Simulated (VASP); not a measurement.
# Ga4As3P (Amm2) in VASP: single point with r2SCAN

Aim: the single point of Ga4As3P with r2SCAN.

Program: VASP 6.6.1. These are calculated values, not measurements. Logs are shortened: lines on timing, memory, paths and dates and some standing lists are left out, and cuts for length are marked.

### Step 1. The cell of the first run

It takes space group Amm2 (No. 38, orthorhombic). The conventional cell has a = 3.970 Å, b = 7.938 Å, c = 11.216 Å, α = 90.00°, β = 90.00°, γ = 90.00°. P (site symmetry mm2) has 4 Ga at 2.38 to 2.40 Å within 3.1 Å. As (site symmetry m) has 4 Ga at 2.43 to 2.46 Å within 3.2 Å. Within 3.2 Å of As (site symmetry mm2) lie 4 Ga at 2.43 to 2.45 Å. Ga (site symmetry mm2) has 2 P at 2.40 Å and 2 As at 2.46 Å within 3.2 Å. Ga (site symmetry m) has 1 P at 2.38 Å and 3 As at 2.44 to 2.45 Å within 3.1 Å. Ga (site symmetry mm2) has 4 As at 2.43 Å within 3.2 Å.

### Step 2. Single point, r2SCAN

Input file POSCAR:

```
Ga4As3P
1.0
    3.9703331044      0.0000000000      0.0000000000
    0.0000000000      3.9689306256      5.6082376746
    0.0000000000     -3.9689306256      5.6082376746
P As Ga
1 3 4
Direct
    0.0000000000     -0.0000402676     -0.0000402676
    0.5000000000     -0.0002478565      0.5001667184
    0.5000000000      0.5001667184     -0.0002478565
    0.0000000000      0.5001865662      0.5001865662
    0.5000000000      0.8794828451      0.8794828451
    0.0000000000      0.8778076202      0.3678915179
    0.0000000000      0.3678915179      0.8778076202
    0.5000000000      0.3747528564      0.3747528564
```

Input file INCAR.step1:

```
  PREC = Accurate
  ENCUT = 520
  ISMEAR = 0
  SIGMA = 0.01
  LREAL = F
  LASPH = T
  NELM = 60
  NBANDS = 46
  GGA = PE
  ALGO = Normal
  EDIFF = 1E-4
  LWAVE = T
  LCHARG = F
```

Input file INCAR.step2:

```
  PREC = Accurate
  ENCUT = 520
  EDIFF = 1E-6
  ISMEAR = 0
  SIGMA = 0.01
  LREAL = F
  LASPH = T
  NELM = 60
  ALGO = Normal
  ISIF = 2
  LWAVE = F
  LCHARG = F
  METAGGA = R2SCAN
  LMIXTAU = T
  NBANDS = 46
  ISTART = 1
```

Input file KPOINTS:

```
regular mesh
0
Gamma
  6 4 4
```

Potentials or basis: VASP PAW PBE potentials, release 64 (P, As, Ga_d).

The run is started by

```bash
> cat potpaw_PBE.64/P/POTCAR potpaw_PBE.64/As/POTCAR potpaw_PBE.64/Ga_d/POTCAR > POTCAR
> cp INCAR.step1 INCAR
> mpirun -np 1 vasp_std > vasp.out
> cp INCAR.step2 INCAR
> mpirun -np 1 vasp_std > vasp.out
```

OUTCAR:

```text
PREC = Accurate
   ENCUT = 520
   EDIFF = 1E-6
   ISMEAR = 0
   LREAL = F
   LASPH = T
   NELM = 60
   ISIF = 2
   METAGGA = R2SCAN
   ISTART = 1

 ion  position               nearest neighbor table
   1  0.000  1.000  1.000-   6 2.38   7 2.38   5 2.40   5 2.40
   2  0.500  1.000  0.500-   8 2.43   6 2.44   6 2.44   5 2.46
   3  0.500  0.500  1.000-   8 2.43   7 2.44   7 2.44   5 2.46
   4  0.000  0.500  0.500-   8 2.43   8 2.43   6 2.45   7 2.45
   5  0.500  0.879  0.879-   1 2.40   1 2.40   3 2.46   2 2.46
   6  0.000  0.878  0.368-   1 2.38   2 2.44   2 2.44   4 2.45
   7  0.000  0.368  0.878-   1 2.38   3 2.44   3 2.44   4 2.45
   8  0.500  0.375  0.375-   2 2.43   3 2.43   4 2.43   4 2.43

  LATTYP: Found a base centered orthorhombic cell.
 ALAT       =     7.9378612512
 B/A-ratio  =     1.4130349466
 C/A-ratio  =     0.5001766822

  Lattice vectors:

 A1 = (   0.0000000000,   3.9689306256,  -5.6082376746)
 A2 = (   0.0000000000,   3.9689306256,   5.6082376746)
 A3 = (   3.9703331044,   0.0000000000,   0.0000000000)

Analysis of symmetry for initial positions (statically):
=====================================================================
 Subroutine PRICEL returns:
 Original cell was already a primitive cell.

 Routine SETGRP: Setting up the symmetry group for a
 base centered orthorhombic supercell.

 Subroutine GETGRP returns: Found  4 space group operations
 (whereof  4 operations were pure point group operations)
 out of a pool of  8 trial point group operations.

The static configuration has the point symmetry C_2v.

Analysis of symmetry for dynamics (positions and initial velocities):
=====================================================================
 Subroutine PRICEL returns:
 Original cell was already a primitive cell.

 Routine SETGRP: Setting up the symmetry group for a
 base centered orthorhombic supercell.

 Subroutine GETGRP returns: Found  4 space group operations
 (whereof  4 operations were pure point group operations)
 out of a pool of  8 trial point group operations.

The dynamic configuration has the point symmetry C_2v.

 Subroutine INISYM returns: Found  4 space group operations
 (whereof  4 operations are pure point group operations),
 and found     1 'primitive' translations

----------------------------------------------------------------------------------------

                                     Primitive cell

  volume of cell :     176.7490

  direct lattice vectors                    reciprocal lattice vectors
     3.970333104  0.000000000  0.000000000     0.251868036  0.000000000  0.000000000
     0.000000000  3.968930626  5.608237675     0.000000000  0.125978518  0.089154567
     0.000000000 -3.968930626  5.608237675     0.000000000 -0.125978518  0.089154567

  length of vectors
     3.970333104  6.870570582  6.870570582     0.251868036  0.154334455  0.154334455

  position of ions in fractional coordinates (direct lattice)
     0.000000000  0.999959732  0.999959732
     0.500000000  0.999752143  0.500166718
     0.500000000  0.500166718  0.999752143
     0.000000000  0.500186566  0.500186566
     0.500000000  0.879482845  0.879482845
     0.000000000  0.877807620  0.367891518
     0.000000000  0.367891518  0.877807620
     0.500000000  0.374752856  0.374752856

  ion indices of the primitive-cell ions
   primitive index   ion index
                 1           1
                 2           2
                 3           3
                 4           4
                 5           5
                 6           6
                 7           7
                 8           8

----------------------------------------------------------------------------------------

 KPOINTS: regular mesh

Automatic generation of k-mesh.
 Grid dimensions read from file:
 generate k-points for:    6    4    4

 Generating k-lattice:

  Cartesian coordinates                     Fractional coordinates (reciprocal lattice)
     0.041978006  0.000000000  0.000000000     0.166666667  0.000000000  0.000000000
     0.000000000  0.031494630  0.022288642     0.000000000  0.250000000  0.000000000
     0.000000000 -0.031494630  0.022288642     0.000000000  0.000000000  0.250000000

  Length of vectors
     0.041978006  0.038583614  0.038583614

  Shift w.r.t. Gamma in fractional coordinates (k-lattice)
     0.000000000  0.000000000  0.000000000

 Subroutine IBZKPT returns following result:
 ===========================================

 Found     28 irreducible k-points:

 Following reciprocal coordinates:
            Coordinates               Weight
  0.000000  0.000000  0.000000      1.000000
  0.166667  0.000000  0.000000      2.000000
  0.333333  0.000000  0.000000      2.000000
  0.500000  0.000000  0.000000      1.000000
  0.000000  0.250000  0.000000      4.000000
  0.166667  0.250000  0.000000      8.000000
[... 16 lines left out ...]
  0.333333 -0.250000  0.250000      4.000000
  0.500000 -0.250000  0.250000      2.000000
 [... further k-points ...]
   k-points           NKPTS =     28   k-points in BZ     NKDIM =     28   number of bands    NBANDS=     46
   number of dos      NEDOS =    301   number of ions     NIONS =      8
   total plane-waves  NPLWV =  87480
   dimension x,y,z NGX =    30 NGY =   54 NGZ =   54
   dimension x,y,z NGXF=    60 NGYF=  108 NGZF=  108
   ions per type =               1   3   4
   NGX,Y,Z   is equivalent  to a cutoff of  12.56, 13.07, 13.07 a.u.
   NGXF,Y,Z  is equivalent  to a cutoff of  25.12, 26.13, 26.13 a.u.
 SYSTEM =  unknown system
   PREC   = accura    normal or accurate (medium, high low for compatibility)
   ISTART =      1    job   : 0-new  1-cont  2-samecut
   ICHARG =      0    charge: 1-file 2-atom 10-const
   ISPIN  =      1    spin polarized calculation?
   LNONCOLLINEAR =      F non collinear calculations
   LSORBIT =      F    spin-orbit coupling
   LASPH  =      T    aspherical Exc in radial PAW
   ENCUT  =  520.0 eV  38.22 Ry    6.18 a.u.   7.38 12.77 12.77*2*pi/ulx,y,z
   NELM   =     60;   NELMIN=  2; NELMDL=  0     # of ELM steps
   EDIFF  = 0.1E-05   stopping-criterion for ELM
   LREAL  =      F    real-space projection
   EDIFFG = 0.1E-04   stopping-criterion for IOM
   NSW    =      0    number of steps for IOM
   IBRION =     -1    ionic relax: 0-MD 1-quasi-New 2-CG
   NFREE  =      0    steps in history (QN), initial steepest desc. (CG)
   ISIF   =      2    stress and relaxation
   ISYM   =      2    0-nonsym 1-usesym 2-fastsym
   POTIM  = 0.5000    time-step for ionic-motion
   TEBEG  =    0.0;   TEEND  =   0.0 temperature during run
   PSTRESS=    0.0 pullay stress
   NELECT =      72.0000    total number of electrons
   NUPDOWN=      -1.0000    fix difference up-down
   EMIN   =  10.00;   EMAX   =-10.00  energy-range for DOS
   EFERMI =   0.00;   METHOD = LEGACY
   ISMEAR =     0;   SIGMA  =   0.01  broadening in eV -4-tet -1-fermi 0-gaus
   EFERMI_NEDOS =   21; number of points for ismear=-14 and -15
   IALGO  =     38    algorithm
   IMIX   =      4    mixing-type and parameters
     AMIX     =   0.40;   BMIX     =  1.00
     AMIX_MAG =   1.60;   BMIX_MAG =  1.00
  volume/ion in A,a.u.               =      22.09       149.10
  Fermi-wavevector in a.u.,A,eV,Ry     =   1.213575  2.293325 20.038183  1.472765
  Thomas-Fermi vector in A             =   2.349023
   LORBIT       =      0    0 simple, 1 ext, 2 COOP (PROOUT), +10 PAW based schemes
   METAGGA = R2SCAN    functional components
   LHFCALC =     F    Hartree Fock is set to
   AEXX    =    0.0000 exact exchange contribution
   IVDW    =     0    specifies the selected vdW correction
   LEPSILON=     F    determine dielectric tensor
   LRPA    =     F    only Hartree local field effects (RPA)
 non-spin polarized calculation
 Gauss-broadening in eV      SIGMA  =   0.01
  energy-cutoff  :      520.00
  volume of cell :      176.75
 maximum number of plane-waves:      4793
 NGX is ok and might be reduce to    30
   NGX = 15   NGY = 25   NGZ = 25

 number of electron      71.9999993 magnetization

 Free energy of the ion-electron system (eV)
  ---------------------------------------------------
  ext. energy  EPLUGINS =         0.00000000
  ---------------------------------------------------
  free energy    TOTEN  =      -102.56105887 eV

  energy without entropy =     -102.56105887  energy(sigma->0) =     -102.56105887

 E-fermi :   3.9476     XC(G=0): -10.3044

 val. band max:        3.8591975270   @ k =   0.0000   0.0000   0.0000
 cond. band min:       5.0684572468   @ k =   0.0000   0.0000   0.0000
 fundamental gap:      1.2092597198
 Fermi energy:         3.9475749669

 k-point     1 :       0.0000    0.0000    0.0000
  band No.  band energies     occupation
      1     -11.5035      2.00000
      2     -11.4752      2.00000
      3     -11.4357      2.00000
      4     -11.4088      2.00000
      5     -11.3765      2.00000
      6     -11.3636      2.00000
[... 38 lines left out ...]
     45       8.7393      0.00000
     46       8.7623      0.00000

 k-point     2 :       0.1667    0.0000    0.0000
  band No.  band energies     occupation
      1     -11.4987      2.00000
      2     -11.4766      2.00000
      3     -11.4424      2.00000
      4     -11.4098      2.00000
      5     -11.3711      2.00000
      6     -11.3655      2.00000
[... 38 lines left out ...]
     45       8.5152      0.00000
     46       8.8988      0.00000

 k-point     3 :       0.3333    0.0000    0.0000
  band No.  band energies     occupation
      1     -11.4946      2.00000
      2     -11.4811      2.00000
      3     -11.4531      2.00000
      4     -11.4142      2.00000
      5     -11.3705      2.00000
      6     -11.3698      2.00000
[... 1018 lines left out ...]
     45       9.9622      0.00000
     46      10.0959      0.00000

 k-point    24 :       0.5000   -0.2500    0.2500
  band No.  band energies     occupation
      1     -11.4985      2.00000
      2     -11.4871      2.00000
      3     -11.4588      2.00000
      4     -11.4226      2.00000
      5     -11.3791      2.00000
      6     -11.3626      2.00000
[... 38 lines left out ...]
     45      10.3558      0.00000
     46      10.5071      0.00000

 [... further k-points ...]
[... 5 lines left out ...]
  --------------------------------------------------------------------------------------
  -------------------------------------------------------------------------------------
  Total        0.0376258      0.0863369      0.0857843      0.0000000      0.0000000      0.0000000
  in kB        0.3410666      0.7826187      0.7776091      0.0000000      0.0000000      0.0000000
  external PRESSURE =       0.6337648 kB  Pullay stress =       0.0000000 kB

 VOLUME and BASIS-vectors are now :
 -----------------------------------------------------------------------------
  energy-cutoff  :      520.00
  volume of cell :      176.75
      direct lattice vectors                 reciprocal lattice vectors
     3.970333104  0.000000000  0.000000000     0.251868036  0.000000000  0.000000000
     0.000000000  3.968930626  5.608237675     0.000000000  0.125978518  0.089154567
     0.000000000 -3.968930626  5.608237675     0.000000000 -0.125978518  0.089154567

 POSITION                                       TOTAL-FORCE (eV/Angst)
 -----------------------------------------------------------------------------------
      0.00000      0.00000     11.21602         0.000000      0.000000      0.001669
      1.98517      1.98282      8.41190         0.000000     -0.000840      0.001796
      1.98517     -1.98282      8.41190         0.000000      0.000840      0.001796
      0.00000      0.00000      5.61033         0.000000      0.000000      0.002871
      1.98517      0.00000      9.86470         0.000000      0.000000      0.007192
      0.00000      2.02382      6.98618         0.000000      0.008188     -0.010934
      0.00000     -2.02382      6.98618         0.000000     -0.008188     -0.010934
      1.98517      0.00000      4.20341         0.000000      0.000000      0.006543
 -----------------------------------------------------------------------------------
    total drift:                                0.000000     -0.000000     -0.011927

  FREE ENERGIE OF THE ION-ELECTRON SYSTEM (eV)
  ---------------------------------------------------
  free  energy   TOTEN  =      -102.5610588695 eV

  energy  without entropy=     -102.5610588695  energy(sigma->0) =     -102.56105887
```

Wall time 13 min (1 thread of Intel Xeon 6975P-C, shared host); peak memory 0.44 GiB.

What came out:

- Free energy: -102.5611 eV
- Pressure: 0.1 GPa
- Largest force: 0.014 eV/Å
- Band gap on the k mesh: 1.21 eV, direct

Forces in eV/Å, atoms in the order of the input:
```
P    0.000  0.000  0.002
As   0.000 -0.001  0.002
As   0.000  0.001  0.002
As   0.000  0.000  0.003
Ga   0.000  0.000  0.007
Ga   0.000  0.008 -0.011
Ga   0.000 -0.008 -0.011
Ga   0.000  0.000  0.007
```

Caveat: the PAW data sets were made with another functional, which shifts forces and pressure a little.
